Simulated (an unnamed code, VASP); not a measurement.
**One calculation of SnGeTe2, two programs**

```
Ge Sn Te
1.0
     2.18097    1.25918    7.23227
    -2.18097    1.25918    7.23227
     0.00000   -2.51836    7.23227
Ge Sn Te
1 1 2
Direct
  0.00000 0.00000 0.00000
  0.50000 0.50000 0.50000
  0.25579 0.25579 0.25579
  0.74421 0.74421 0.74421
```

Change from the starting cell: uniaxial_z strain +1.2%.

Alike in both runs: task single point; functional r2SCAN; k mesh 8 × 8 × 8; occupations fermi-dirac, width 0.02 eV; no spin polarisation.

```csv
,VASP,unnamed code
version,VASP 6.6.1,unnamed code
potentials or method,"VASP PAW PBE potentials, release 64 (Ge_d, Sn_d, Te)","plane waves, PAW"
plane-wave cutoff (eV),520,500
valence electrons in the cell,40,60
```

```tsv
	VASP	unnamed code	unnamed code less VASP
pressure (GPa)	-0.6	-0.6	+0.01
traceless stress, the component that is largest in VASP (GPa)	-0.36	-0.36	+0.002
rms of the force components (eV/Å)	0.001	0.004	+0.0021
```

VASP's potentials were made for PBE, not for r2SCAN. Atom by atom the forces differ by 0.002 eV/Å (rms over components). VASP's potentials hold 40 valence electrons a cell and the unnamed code's 60, so a difference there can come from the potentials and not from the codes.

Neither program's run includes spin-orbit coupling.

Run times:

|  | VASP | unnamed code |
| --- | --- | --- |
| wall time | not given | 22 s |
| run on | 1 core | 4 threads |
| processor | Intel Xeon 6975P-C (Granite Rapids) | not recorded |
| launch command | `mpirun -np 1 vasp_std > vasp.out` | `dft run input.yaml --threads 4 --pin off --max-ram 3686MiB --backend cpu --events-out ev --progress --plain --runs-dir out` |

Each run was timed once on a shared host, so it is rough. A time includes anything else that the run computed. The unnamed code was a development build. These times show the scale of the cost.
